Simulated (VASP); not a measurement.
# MgF (F-43m) in VASP: a series of runs

Runs on MgF. Level: PBE. Tasks: single point, relaxation of cell and atoms.

All numbers are computed with VASP 6.6.1; they aren't measurements. Logs are shortened: lines on timing, memory, paths and dates and some standing lists are left out, and cuts for length are marked.

## 1. The cell of the first run

It takes space group F-43m (No. 216, cubic). The conventional cell has a = 5.059 Å, b = 5.059 Å, c = 5.059 Å, α = 90.00°, β = 90.00°, γ = 90.00°. Mg (site symmetry -43m) has 4 F at 2.19 Å within 2.9 Å. F (site symmetry -43m) has 4 Mg at 2.19 Å within 2.9 Å.

## 2. Single point, PBE

INCAR

```
SYSTEM = MgF
ALGO     = Normal         ! electronic algorithm
EDIFF    = 1E-7           ! SCF threshold, eV
ENCUT    = 520            ! plane-wave cutoff, eV
GGA      = PE             ! functional
ISIF     = 2              ! what is computed and relaxed
ISMEAR   = 0              ! smearing method
LASPH    = .True.         ! aspherical terms in the spheres
LCHARG   = .True.         ! write CHGCAR
LELF     = .True.         ! ELF
LREAL    = .False.        ! projectors in reciprocal space
LVHAR    = .True.       
LWAVE    = .False.        ! write WAVECAR
NBANDS   = 12             ! bands
NELM     = 100            ! most SCF steps
PREC     = Accurate       ! precision mode
SIGMA    = 0.1            ! smearing width, eV
```

KPOINTS

```
k-points
0
Gamma
  18 18 18
  0 0 0
```

POSCAR

```
MgF
1.0
    0.0000000000      2.5297167514      2.5297167514
    2.5297167514      0.0000000000      2.5297167514
    2.5297167514      2.5297167514      0.0000000000
Mg F
1 1
Direct
    0.0000000000      0.0000000000      0.0000000000
    0.7500000000      0.7500000000      0.7500000000
```

Potentials or basis: VASP PAW PBE potentials, release 64 (Mg, F).

Run with:

```bash
$ cat potpaw_PBE.64/Mg/POTCAR potpaw_PBE.64/F/POTCAR > POTCAR
$ mpirun -np 1 vasp_std > vasp.out
```

OUTCAR:

```text
SYSTEM = MgF
   EDIFF = 1E-7
   ENCUT = 520
   GGA = PE
   ISIF = 2
   ISMEAR = 0
   LASPH = .True.
   LREAL = .False.
   NELM = 100
   PREC = Accurate

 ion  position               nearest neighbor table
   1  0.000  0.000  0.000-   2 2.19   2 2.19   2 2.19   2 2.19
   2  0.750  0.750  0.750-   1 2.19   1 2.19   1 2.19   1 2.19

  LATTYP: Found a face centered cubic cell.
 ALAT       =     5.0594335028

  Lattice vectors:

 A1 = (   0.0000000000,   2.5297167514,   2.5297167514)
 A2 = (   2.5297167514,   0.0000000000,   2.5297167514)
 A3 = (   2.5297167514,   2.5297167514,   0.0000000000)

Analysis of symmetry for initial positions (statically):
=====================================================================
 Subroutine PRICEL returns:
 Original cell was already a primitive cell.

 Routine SETGRP: Setting up the symmetry group for a
 face centered cubic supercell.

 Subroutine GETGRP returns: Found 24 space group operations
 (whereof 24 operations were pure point group operations)
 out of a pool of 48 trial point group operations.

The static configuration has the point symmetry T_d .

Analysis of symmetry for dynamics (positions and initial velocities):
=====================================================================
 Subroutine PRICEL returns:
 Original cell was already a primitive cell.

 Routine SETGRP: Setting up the symmetry group for a
 face centered cubic supercell.

 Subroutine GETGRP returns: Found 24 space group operations
 (whereof 24 operations were pure point group operations)
 out of a pool of 48 trial point group operations.

The dynamic configuration has the point symmetry T_d .

 Subroutine INISYM returns: Found 24 space group operations
 (whereof 24 operations are pure point group operations),
 and found     1 'primitive' translations

----------------------------------------------------------------------------------------

                                     Primitive cell

  volume of cell :      32.3777

  direct lattice vectors                    reciprocal lattice vectors
     0.000000000  2.529716751  2.529716751    -0.197650587  0.197650587  0.197650587
     2.529716751  0.000000000  2.529716751     0.197650587 -0.197650587  0.197650587
     2.529716751  2.529716751  0.000000000     0.197650587  0.197650587 -0.197650587

  length of vectors
     3.577559739  3.577559739  3.577559739     0.342340858  0.342340858  0.342340858

  position of ions in fractional coordinates (direct lattice)
     0.000000000  0.000000000  0.000000000
     0.750000000  0.750000000  0.750000000

  ion indices of the primitive-cell ions
[... 87 lines left out ...]
   NUPDOWN=      -1.0000    fix difference up-down
   EMIN   =  10.00;   EMAX   =-10.00  energy-range for DOS
   EFERMI =   0.00;   METHOD = LEGACY
   ISMEAR =     0;   SIGMA  =   0.10  broadening in eV -4-tet -1-fermi 0-gaus
   EFERMI_NEDOS =   21; number of points for ismear=-14 and -15
   IALGO  =     38    algorithm
   IMIX   =      4    mixing-type and parameters
     AMIX     =   0.40;   BMIX     =  1.00
     AMIX_MAG =   1.60;   BMIX_MAG =  1.00
  volume/ion in A,a.u.               =      16.19       109.25
  Fermi-wavevector in a.u.,A,eV,Ry     =   1.068416  2.019014 15.531228  1.141513
  Thomas-Fermi vector in A             =   2.204064
   LORBIT       =      0    0 simple, 1 ext, 2 COOP (PROOUT), +10 PAW based schemes
   GGA     = PE    functional components
   LHFCALC =     F    Hartree Fock is set to
   AEXX    =    0.0000 exact exchange contribution
   IVDW    =     0    specifies the selected vdW correction
   LEPSILON=     F    determine dielectric tensor
   LRPA    =     F    only Hartree local field effects (RPA)
 non-spin polarized calculation
 Gauss-broadening in eV      SIGMA  =   0.10
  energy-cutoff  :      520.00
  volume of cell :       32.38
 maximum number of plane-waves:       893
   NGX = 13   NGY = 13   NGZ = 13

 number of electron       8.9999991 magnetization

 Free energy of the ion-electron system (eV)
  ---------------------------------------------------
  ext. energy  EPLUGINS =         0.00000000
  ---------------------------------------------------
  free energy    TOTEN  =        -7.44525395 eV

  energy without entropy =       -7.44262642  energy(sigma->0) =       -7.44394019

 E-fermi :   3.9650     XC(G=0):  -8.7377

 val. band max:        3.9423162686   @ k =   0.5000   0.3889   0.1111
 cond. band min:       3.9856610813   @ k =   0.5000   0.2778   0.0556
 fundamental gap:      0.0433448127
 Fermi energy:         3.9650446565

 k-point     1 :       0.0000    0.0000    0.0000
  band No.  band energies     occupation
      1     -22.5517      2.00000
      2      -3.8348      2.00000
      3      -3.8348      2.00000
      4      -3.8348      2.00000
      5      -0.0898      2.00000
      6      12.8624      0.00000
      7      12.8624      0.00000
      8      12.8624      0.00000
      9      15.7591      0.00000
     10      15.7591      0.00000
     11      15.7591      0.00000
     12      16.8539      0.00000
[... 331 lines left out ...]
 k-point    24 :      -0.2222    0.0556    0.0000
  band No.  band energies     occupation
      1     -22.4986      2.00000
      2      -4.5490      2.00000
      3      -3.9145      2.00000
      4      -3.8656      2.00000
      5       1.5410      2.00000
      6       9.2421      0.00000
      7      11.7030      0.00000
      8      12.5214      0.00000
      9      14.5866      0.00000
     10      15.0564      0.00000
     11      15.8088      0.00000
     12      18.9214      0.00000

 [... further k-points ...]

------------------------ aborting loop because EDIFF is reached ----------------------------------------

  FORCE on cell =-STRESS in cart. coord.  units (eV):
  Direction    XX          YY          ZZ          XY          YZ          ZX
  --------------------------------------------------------------------------------------
  -------------------------------------------------------------------------------------
  Total       -0.1034620     -0.1034620     -0.1034620      0.0000000     -0.0000000      0.0000000
  in kB       -5.1197164     -5.1197164     -5.1197164      0.0000000     -0.0000000      0.0000000
  external PRESSURE =      -5.1197164 kB  Pullay stress =       0.0000000 kB

 VOLUME and BASIS-vectors are now :
 -----------------------------------------------------------------------------
  energy-cutoff  :      520.00
  volume of cell :       32.38
      direct lattice vectors                 reciprocal lattice vectors
     0.000000000  2.529716751  2.529716751    -0.197650587  0.197650587  0.197650587
     2.529716751  0.000000000  2.529716751     0.197650587 -0.197650587  0.197650587
     2.529716751  2.529716751  0.000000000     0.197650587  0.197650587 -0.197650587

 POSITION                                       TOTAL-FORCE (eV/Angst)
 -----------------------------------------------------------------------------------
      0.00000      0.00000      0.00000        -0.000000     -0.000000     -0.000000
      3.79458      3.79458      3.79458         0.000000      0.000000      0.000000
 -----------------------------------------------------------------------------------
    total drift:                               -0.000000     -0.000000     -0.000000

  FREE ENERGIE OF THE ION-ELECTRON SYSTEM (eV)
  ---------------------------------------------------
  free  energy   TOTEN  =        -7.4452539502 eV

  energy  without entropy=       -7.4426264219  energy(sigma->0) =       -7.44394019
```

OSZICAR:

```text
N       E                     dE             d eps       ncg     rms          rms(c)
DAV:   1     0.273373419941E+02    0.27337E+02   -0.45107E+03  5080   0.596E+02
DAV:   2    -0.722574702407E+01   -0.34563E+02   -0.33532E+02  5468   0.144E+02
DAV:   3    -0.825706784334E+01   -0.10313E+01   -0.10292E+01  5872   0.227E+01
DAV:   4    -0.826101819440E+01   -0.39504E-02   -0.39502E-02  5216   0.160E+00
DAV:   5    -0.826103746921E+01   -0.19275E-04   -0.19274E-04  5968   0.110E-01    0.517E+00
DAV:   6    -0.748315812392E+01    0.77788E+00   -0.43237E+00  5184   0.127E+01    0.173E+00
DAV:   7    -0.745862709239E+01    0.24531E-01   -0.41018E-02  5304   0.167E+00    0.898E-01
DAV:   8    -0.744528325449E+01    0.13344E-01   -0.27223E-02  5276   0.148E+00    0.133E-01
DAV:   9    -0.744521346851E+01    0.69786E-04   -0.44554E-04  5748   0.159E-01    0.473E-02
DAV:  10    -0.744525596041E+01   -0.42492E-04   -0.10742E-04  5472   0.735E-02    0.833E-03
DAV:  11    -0.744525417371E+01    0.17867E-05   -0.11434E-05  5564   0.199E-02    0.421E-03
DAV:  12    -0.744525397839E+01    0.19532E-06   -0.35451E-07  5544   0.416E-03    0.104E-03
DAV:  13    -0.744525395023E+01    0.28152E-07   -0.16599E-08  2988   0.125E-03
   1 F= -.74452540E+01 E0= -.74439402E+01  d E =-.262753E-02
```

Run time: 51 s. Hardware: 1 thread of Intel Xeon Platinum 8488C (Sapphire Rapids), shared host; peak memory 0.21 GiB.

What came out:

- Free energy: -7.4453 eV
- Pressure: -0.5 GPa
- Band gap on the k mesh: zero (an odd number of electrons rules out a gap without spin polarisation)

Levels at points of the mesh, in eV from the Fermi level:
| k point | band 2 | band 3 | band 4 | band 5 | band 6 | band 7 | band 8 | band 9 |
| --- | --- | --- | --- | --- | --- | --- | --- | --- |
| (0.00, 0.00, 0.00) | -7.80 | -7.80 | -7.80 | -4.05 | 8.90 | 8.90 | 8.90 | 11.79 |
| (0.50, 0.00, 0.00) | -9.05 | -7.89 | -7.89 | 0.83 | 0.88 | 7.56 | 7.56 | 10.70 |
| (0.50, 0.50, 0.00) | -8.85 | -8.11 | -8.11 | 0.28 | 3.09 | 5.41 | 7.24 | 7.24 |

Caveat: an odd number of electrons without spin polarisation forces a metal; a magnetic or distorted state may lie lower.

## 3. Relaxation of cell and atoms, PBE

This run uses another cell than the first one, of 16.34 Å³/atom.

INCAR

```
  ALGO = Normal
  EDIFF = 1E-6
  EDIFFG = -0.01
  ENCUT = 600
  GGA = PE
  IBRION = 2
  ISIF = 3
  ISMEAR = 0
  LASPH = T
  LCHARG = F
  LREAL = F
  LWAVE = F
  NELM = 60
  NSW = 100
  PREC = Accurate
  SIGMA = 0.1
```

KPOINTS

```
k-points
0
Gamma
  18 18 18
```

POSCAR

```
MgF
1.0
    0.0000000000      2.5377447347      2.5377447347
    2.5377447347      0.0000000000      2.5377447347
    2.5377447347      2.5377447347      0.0000000000
Mg F
1 1
Direct
    0.0000000000      0.0000000000      0.0000000000
    0.7500000000      0.7500000000      0.7500000000
```

Potentials or basis: VASP PAW PBE potentials, release 64 (Mg, F).

Run with:

```bash
$ cat potpaw_PBE.64/Mg/POTCAR potpaw_PBE.64/F/POTCAR > POTCAR
$ mpirun -np 1 vasp_std > vasp.out
```

It took 67 s on 1 thread of Intel Xeon Platinum 8488C (Sapphire Rapids), shared host; peak memory 0.23 GiB.

The run converged. Its results:

| Quantity | Value |
| --- | --- |
| Free energy | -7.4487 eV |
| Relaxed volume | 15.99 Å³/atom |
| Relaxed cell | a = 3.563 Å, b = 3.563 Å, c = 3.563 Å, α = 60.00°, β = 60.00°, γ = 60.00° |
| Space group after relaxing (to 0.1 Å) | F-43m (No. 216) |
| Energy gained by relaxing | 1.1 meV/atom |
| Ionic steps | 3 |
| Pressure after relaxing | 0.0 GPa |
| Band gap on the k mesh | zero (an odd number of electrons rules out a gap without spin polarisation) |

The path:
```
step  energy change (eV)  largest force (eV/Å)  pressure (GPa)  volume (Å³)
   1              0.0000                0.0000           -1.09        32.69
   2             -0.0021                0.0000           -0.25        32.16
   3             -0.0023                0.0000            0.05        31.98
```

Final structure:
```
Mg F
1.0
     0.00000    2.51927    2.51927
     2.51927    0.00000    2.51927
     2.51927    2.51927    0.00000
Mg F
1 1
Direct
  0.00000 0.00000 0.00000
  0.75000 0.75000 0.75000
```

Levels at points of the mesh, in eV from the Fermi level:
| k point | band 3 | band 4 | band 5 | band 6 | band 7 | band 8 |
| --- | --- | --- | --- | --- | --- | --- |
| (0.00, 0.00, 0.00) | -7.87 | -7.87 | -4.08 | 8.97 | 8.97 | 8.97 |
| (0.50, 0.00, 0.00) | -7.96 | -7.96 | 0.83 | 0.91 | 7.60 | 7.60 |
| (0.50, 0.50, 0.00) | -8.19 | -8.19 | 0.26 | 3.13 | 5.46 | 7.30 |

Caveat: an odd number of electrons without spin polarisation forces a metal; a magnetic or distorted state may lie lower.

The gap in the log of VASP goes by the Fermi energy; the results here count the filled bands.